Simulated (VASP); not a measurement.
# Ga2O3 (R-3c) in VASP: single point with PBE

Aim: the single point of Ga2O3 with PBE.

Everything below comes from runs of VASP 6.6.1. Logs are shortened: lines on timing, memory, paths and dates and some standing lists are left out, and cuts for length are marked.

## (1) The cell of the first run

Symmetry: R-3c, No. 167, trigonal system. The conventional cell has a = 5.058 Å, b = 5.058 Å, c = 13.624 Å, α = 90.00°, β = 90.00°, γ = 120.00°. Within 2.6 Å of Ga (site symmetry 3) lie 6 O at 1.95 to 2.10 Å. O (site symmetry 2) has 4 Ga at 1.95 to 2.10 Å and 8 O at 2.66 to 2.88 Å within 2.9 Å.

## (2) Single point, PBE

The input, INCAR:

```
SYSTEM = Ga2O3
PREC = Accurate ; ENCUT = 600
EDIFF = 1E-6 ; ISMEAR = 0
SIGMA = 0.02 ; LREAL = .False.
LASPH = .True. ; NELM = 120
ALGO = Normal ; ISIF = 2
LWAVE = .False. ; LCHARG = .False.
GGA = PE ; NBANDS = 55
GGA_COMPAT = .False.
```

The input, KPOINTS:

```
Automatic mesh
0
Gamma
  6 6 6
  0 0 0
```

The input, POSCAR:

```
Ga2O3
1.0
    2.5289757140      1.4601048261      4.5413217566
   -2.5289757140      1.4601048261      4.5413217566
    0.0000000000     -2.9202096016      4.5413217728
Ga O
4 6
Direct
    0.3558414568      0.3558414568      0.3558414568
    0.1441585432      0.1441585432      0.1441585432
    0.6441585432      0.6441585432      0.6441585432
    0.8558414568      0.8558414568      0.8558414568
    0.5531021186      0.9468978814      0.2500000000
    0.2500000000      0.5531021186      0.9468978814
    0.9468978814      0.2500000000      0.5531021186
    0.4468978814      0.0531021186      0.7500000000
    0.7500000000      0.4468978814      0.0531021186
    0.0531021186      0.7500000000      0.4468978814
```

Potentials or basis: VASP PAW PBE potentials, release 64 (Ga_d, O).

The run is started by

```bash
cat potpaw_PBE.64/Ga_d/POTCAR potpaw_PBE.64/O/POTCAR > POTCAR
mpirun -np 1 vasp_std > vasp.out
```

OUTCAR:

```text
SYSTEM = Ga2O3
   PREC = Accurate
   ENCUT = 600
   EDIFF = 1E-6
   ISMEAR = 0
   LREAL = .False.
   LASPH = .True.
   NELM = 120
   ISIF = 2
   GGA = PE

 ion  position               nearest neighbor table
   1  0.356  0.356  0.356-   8 1.95   9 1.95  10 1.95   6 2.10   5 2.10   7 2.10   2 2.88
   2  0.144  0.144  0.144-   8 1.95  10 1.95   9 1.95   7 2.10   5 2.10   6 2.10   1 2.88
   3  0.644  0.644  0.644-   5 1.95   6 1.95   7 1.95   9 2.10   8 2.10  10 2.10   4 2.88
   4  0.856  0.856  0.856-   5 1.95   7 1.95   6 1.95  10 2.10   8 2.10   9 2.10   3 2.88
   5  0.553  0.947  0.250-   3 1.95   4 1.95   1 2.10   2 2.10
   6  0.250  0.553  0.947-   3 1.95   4 1.95   1 2.10   2 2.10
   7  0.947  0.250  0.553-   4 1.95   3 1.95   2 2.10   1 2.10
   8  0.447  0.053  0.750-   1 1.95   2 1.95   3 2.10   4 2.10
   9  0.750  0.447  0.053-   1 1.95   2 1.95   3 2.10   4 2.10
  10  0.053  0.750  0.447-   2 1.95   1 1.95   4 2.10   3 2.10

  LATTYP: Found a trigonal (rhomboedric) cell.
 ALAT       =     5.3991876761
 COS(alpha) =     0.5612041964

  Lattice vectors:

 A1 = (   2.5289757140,   1.4601048261,   4.5413217566)
 A2 = (  -2.5289757140,   1.4601048261,   4.5413217566)
 A3 = (   0.0000000000,  -2.9202096016,   4.5413217728)

Analysis of symmetry for initial positions (statically):
=====================================================================
 Subroutine PRICEL returns:
 Original cell was already a primitive cell.

 Routine SETGRP: Setting up the symmetry group for a
 trigonal (rhombohedral) supercell.

 Subroutine GETGRP returns: Found 12 space group operations
 (whereof  6 operations were pure point group operations)
 out of a pool of 12 trial point group operations.

The static configuration has the point symmetry S_6 .
 The point group associated with its full space group is D_3d.

Analysis of symmetry for dynamics (positions and initial velocities):
=====================================================================
 Subroutine PRICEL returns:
 Original cell was already a primitive cell.

 Routine SETGRP: Setting up the symmetry group for a
 trigonal (rhombohedral) supercell.

 Subroutine GETGRP returns: Found 12 space group operations
 (whereof  6 operations were pure point group operations)
 out of a pool of 12 trial point group operations.

The dynamic configuration has the point symmetry S_6 .
 The point group associated with its full space group is D_3d.

 Subroutine INISYM returns: Found 12 space group operations
 (whereof  6 operations are pure point group operations),
 and found     1 'primitive' translations

----------------------------------------------------------------------------------------

                                     Primitive cell

  volume of cell :     100.6149

  direct lattice vectors                    reciprocal lattice vectors
     2.528975714  1.460104826  4.541321757     0.197708502  0.114147057  0.073400069
    -2.528975714  1.460104826  4.541321757    -0.197708502  0.114147057  0.073400069
     0.000000000 -2.920209602  4.541321773     0.000000000 -0.228294113  0.073400070

  length of vectors
     5.399187676  5.399187676  5.399187676     0.239803612  0.239803612  0.239803612

  position of ions in fractional coordinates (direct lattice)
     0.355841457  0.355841457  0.355841457
     0.144158543  0.144158543  0.144158543
     0.644158543  0.644158543  0.644158543
     0.855841457  0.855841457  0.855841457
     0.553102119  0.946897881  0.250000000
     0.250000000  0.553102119  0.946897881
     0.946897881  0.250000000  0.553102119
     0.446897881  0.053102119  0.750000000
     0.750000000  0.446897881  0.053102119
     0.053102119  0.750000000  0.446897881

  ion indices of the primitive-cell ions
   primitive index   ion index
                 1           1
                 2           2
                 3           3
                 4           4
                 5           5
                 6           6
                 7           7
                 8           8
                 9           9
                10          10

----------------------------------------------------------------------------------------

 KPOINTS: Automatic mesh

Automatic generation of k-mesh.
 Grid dimensions read from file:
 generate k-points for:    6    6    6

 Generating k-lattice:

  Cartesian coordinates                     Fractional coordinates (reciprocal lattice)
     0.032951417  0.019024510  0.012233345     0.166666667  0.000000000  0.000000000
    -0.032951417  0.019024510  0.012233345     0.000000000  0.166666667  0.000000000
     0.000000000 -0.038049019  0.012233345     0.000000000  0.000000000  0.166666667

  Length of vectors
     0.039967269  0.039967269  0.039967269

  Shift w.r.t. Gamma in fractional coordinates (k-lattice)
     0.000000000  0.000000000  0.000000000

 Subroutine IBZKPT returns following result:
 ===========================================

 Found     32 irreducible k-points:

 Following reciprocal coordinates:
            Coordinates               Weight
  0.000000  0.000000  0.000000      1.000000
  0.166667 -0.000000 -0.000000      6.000000
  0.333333  0.000000 -0.000000      6.000000
  0.500000  0.000000  0.000000      3.000000
  0.166667  0.166667 -0.000000      6.000000
  0.333333  0.166667  0.000000     12.000000
[... 16 lines left out ...]
  0.500000  0.500000  0.166667      6.000000
 -0.333333  0.500000  0.166667     12.000000
 [... further k-points ...]
   k-points           NKPTS =     32   k-points in BZ     NKDIM =     32   number of bands    NBANDS=     55
   number of dos      NEDOS =    301   number of ions     NIONS =     10
   total plane-waves  NPLWV = 110592
   dimension x,y,z NGX =    48 NGY =   48 NGZ =   48
   dimension x,y,z NGXF=    96 NGYF=   96 NGZF=   96
   ions per type =               4   6
   NGX,Y,Z   is equivalent  to a cutoff of  14.78, 14.78, 14.78 a.u.
   NGXF,Y,Z  is equivalent  to a cutoff of  29.56, 29.56, 29.56 a.u.
 SYSTEM =  Ga2O3
   PREC   = accura    normal or accurate (medium, high low for compatibility)
   ISTART =      0    job   : 0-new  1-cont  2-samecut
   ICHARG =      2    charge: 1-file 2-atom 10-const
   ISPIN  =      1    spin polarized calculation?
   LNONCOLLINEAR =      F non collinear calculations
   LSORBIT =      F    spin-orbit coupling
   LASPH  =      T    aspherical Exc in radial PAW
   ENCUT  =  600.0 eV  44.10 Ry    6.64 a.u.  10.78 10.78 10.78*2*pi/ulx,y,z
   NELM   =    120;   NELMIN=  2; NELMDL= -5     # of ELM steps
   EDIFF  = 0.1E-05   stopping-criterion for ELM
   LREAL  =      F    real-space projection
   EDIFFG = 0.1E-04   stopping-criterion for IOM
   NSW    =      0    number of steps for IOM
   IBRION =     -1    ionic relax: 0-MD 1-quasi-New 2-CG
   NFREE  =      0    steps in history (QN), initial steepest desc. (CG)
   ISIF   =      2    stress and relaxation
   ISYM   =      2    0-nonsym 1-usesym 2-fastsym
   POTIM  = 0.5000    time-step for ionic-motion
   TEBEG  =    0.0;   TEEND  =   0.0 temperature during run
   PSTRESS=    0.0 pullay stress
   NELECT =      88.0000    total number of electrons
   NUPDOWN=      -1.0000    fix difference up-down
   EMIN   =  10.00;   EMAX   =-10.00  energy-range for DOS
   EFERMI =   0.00;   METHOD = LEGACY
   ISMEAR =     0;   SIGMA  =   0.02  broadening in eV -4-tet -1-fermi 0-gaus
   EFERMI_NEDOS =   21; number of points for ismear=-14 and -15
   IALGO  =     38    algorithm
   IMIX   =      4    mixing-type and parameters
     AMIX     =   0.40;   BMIX     =  1.00
     AMIX_MAG =   1.60;   BMIX_MAG =  1.00
  volume/ion in A,a.u.               =      10.06        67.90
  Fermi-wavevector in a.u.,A,eV,Ry     =   1.565603  2.958561 33.349414  2.451113
  Thomas-Fermi vector in A             =   2.668055
   LORBIT       =      0    0 simple, 1 ext, 2 COOP (PROOUT), +10 PAW based schemes
   GGA     = PE    functional components
   LHFCALC =     F    Hartree Fock is set to
   AEXX    =    0.0000 exact exchange contribution
   IVDW    =     0    specifies the selected vdW correction
   LEPSILON=     F    determine dielectric tensor
   LRPA    =     F    only Hartree local field effects (RPA)
 non-spin polarized calculation
 Gauss-broadening in eV      SIGMA  =   0.02
  energy-cutoff  :      600.00
  volume of cell :      100.61
 maximum number of plane-waves:      3378
 NGX is ok and might be reduce to    48
   NGX = 21   NGY = 21   NGZ = 21

 number of electron      88.0000001 magnetization

 Free energy of the ion-electron system (eV)
  ---------------------------------------------------
  ext. energy  EPLUGINS =         0.00000000
  ---------------------------------------------------
  free energy    TOTEN  =       -59.40831432 eV

  energy without entropy =      -59.40831432  energy(sigma->0) =      -59.40831432

 E-fermi :   4.2200     XC(G=0): -11.9612

 val. band max:        4.1020396257   @ k =  -0.1667   0.1667   0.0000
 cond. band min:       6.4930586233   @ k =   0.0000   0.0000   0.0000
 fundamental gap:      2.3910189976
 Fermi energy:         4.2199518653

 k-point     1 :       0.0000    0.0000    0.0000
  band No.  band energies     occupation
      1     -14.5799      2.00000
      2     -12.7214      2.00000
      3     -12.7214      2.00000
      4     -12.6979      2.00000
      5     -12.6792      2.00000
      6     -12.6792      2.00000
[... 47 lines left out ...]
     54      14.9930      0.00000
     55      16.0644      0.00000

 k-point     2 :       0.1667   -0.0000   -0.0000
  band No.  band energies     occupation
      1     -14.4620      2.00000
      2     -12.8440      2.00000
      3     -12.7334      2.00000
      4     -12.7287      2.00000
      5     -12.6883      2.00000
      6     -12.6681      2.00000
[... 47 lines left out ...]
     54      15.5912      0.00000
     55      15.8879      0.00000
[... 1216 lines left out ...]
     54      16.0192      0.00000
     55      16.1035      0.00000

 k-point    24 :      -0.3333    0.5000    0.1667
  band No.  band energies     occupation
      1     -13.6169      2.00000
      2     -13.3274      2.00000
      3     -13.0407      2.00000
      4     -12.9262      2.00000
      5     -12.7154      2.00000
      6     -12.6765      2.00000
[... 47 lines left out ...]
     54      15.8534      0.00000
     55      16.1428      0.00000

 [... further k-points ...]
[... 5 lines left out ...]
  --------------------------------------------------------------------------------------
  -------------------------------------------------------------------------------------
  Total        0.4470655      0.4470655      0.3737516     -0.0000000     -0.0000000      0.0000000
  in kB        7.1190088      7.1190088      5.9515678     -0.0000000     -0.0000000      0.0000000
  external PRESSURE =       6.7298618 kB  Pullay stress =       0.0000000 kB

 VOLUME and BASIS-vectors are now :
 -----------------------------------------------------------------------------
  energy-cutoff  :      600.00
  volume of cell :      100.61
      direct lattice vectors                 reciprocal lattice vectors
     2.528975714  1.460104826  4.541321757     0.197708502  0.114147057  0.073400069
    -2.528975714  1.460104826  4.541321757    -0.197708502  0.114147057  0.073400069
     0.000000000 -2.920209602  4.541321773     0.000000000 -0.228294113  0.073400070

 POSITION                                       TOTAL-FORCE (eV/Angst)
 -----------------------------------------------------------------------------------
      0.00000      0.00000      4.84797        -0.000000      0.000000      0.012194
      0.00000      0.00000      1.96401        -0.000000     -0.000000     -0.012194
      0.00000      0.00000      8.77599        -0.000000     -0.000000     -0.012194
      0.00000      0.00000     11.65995        -0.000000      0.000000      0.012194
     -0.99590      1.46010      7.94731         0.001764      0.000000      0.000000
     -0.76654     -1.59253      7.94731        -0.000882      0.001527     -0.000000
      1.76244      0.13242      7.94731        -0.000882     -0.001527      0.000000
      0.99590     -1.46010      5.67665        -0.001764      0.000000      0.000000
      0.76654      1.59253      5.67665         0.000882     -0.001527      0.000000
     -1.76244     -0.13242      5.67665         0.000882      0.001527     -0.000000
 -----------------------------------------------------------------------------------
    total drift:                               -0.000000     -0.000000     -0.000000

  FREE ENERGIE OF THE ION-ELECTRON SYSTEM (eV)
  ---------------------------------------------------
  free  energy   TOTEN  =       -59.4083143210 eV

  energy  without entropy=      -59.4083143210  energy(sigma->0) =      -59.40831432
```

Wall time 9.2 min (1 thread of Oxide Virtual Turin-like, shared host); peak memory 0.37 GiB.

Results:

| Property | Result |
| --- | --- |
| Free energy | -59.4083 eV |
| Pressure | 0.7 GPa |
| Largest force | 0.012 eV/Å |
| Band gap on the k mesh | 2.39 eV (least direct gap 2.62 eV) |

Forces on the atoms (eV/Å):
```
Ga   0.000  0.000  0.012
Ga   0.000  0.000 -0.012
Ga   0.000  0.000 -0.012
Ga   0.000  0.000  0.012
O    0.002  0.000  0.000
O   -0.001  0.002  0.000
O   -0.001 -0.002  0.000
O   -0.002  0.000  0.000
O    0.001 -0.002  0.000
O    0.001  0.002  0.000
```
